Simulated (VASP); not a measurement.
Set up this calculation in VASP 6.6.1, as the native input.

```
Task                   : single point
Functional             : PBEsol
Potentials or basis    : VASP PAW PBE potentials, release 64 (Al, As)
Cutoff                 : 500 eV
k mesh                 : 4 × 4 × 4
Occupations            : gaussian, width 0.01 eV
Spin                   : no spin polarisation
Dipole correction      : no
Further INCAR settings : ALGO = Normal; EDIFF = 1e-06; NBANDS = 11
```

The structure of AlAs (gw) lies in POSCAR:

```
AlAs
1.0
    0.0235312778      2.8324573092      2.8089260313
    2.8324573092      0.0235312778      2.8089260313
    2.8559885870      2.8559885870      0.0000000000
Al As
1 1
Direct
    0.0013117057      0.0013117057     -0.0013117057
    0.2486882943      0.2486882943      0.2513117057
```

These files were run (other wordings do the same):

INCAR

```
SYSTEM = AlAs
  PREC = Accurate
  ENCUT = 500
  EDIFF = 1E-6
  ISMEAR = 0
  SIGMA = 0.01
  LREAL = .False.
  LASPH = .True.
  NELM = 120
  ALGO = Normal
  ISIF = 2
  LWAVE = .False.
  LCHARG = .False.
  GGA = PS
  NBANDS = 11
  GGA_COMPAT = .False.
```

KPOINTS

```
Automatic mesh
0
Gamma
  4 4 4
  0 0 0
```

Potentials or basis: VASP PAW PBE potentials, release 64 (Al, As).

Command:

```console
$ cat potpaw_PBE.64/Al/POTCAR potpaw_PBE.64/As/POTCAR > POTCAR
$ mpirun -np 1 vasp_std > vasp.out
```

It gave:

```
Pressure               : 1.6 GPa
Largest force          : 0.003 eV/Å
Band gap on the k mesh : 1.17 eV, indirect (least direct gap 1.95 eV)
```

Caveat: the k points lie up to 0.48 Å⁻¹ apart; the PAW data sets were made with another functional, which shifts forces and pressure a little.

Run time: 10 s on 1 thread of Intel Xeon 6975P-C, with other jobs on the host, peak memory 0.17 GiB.
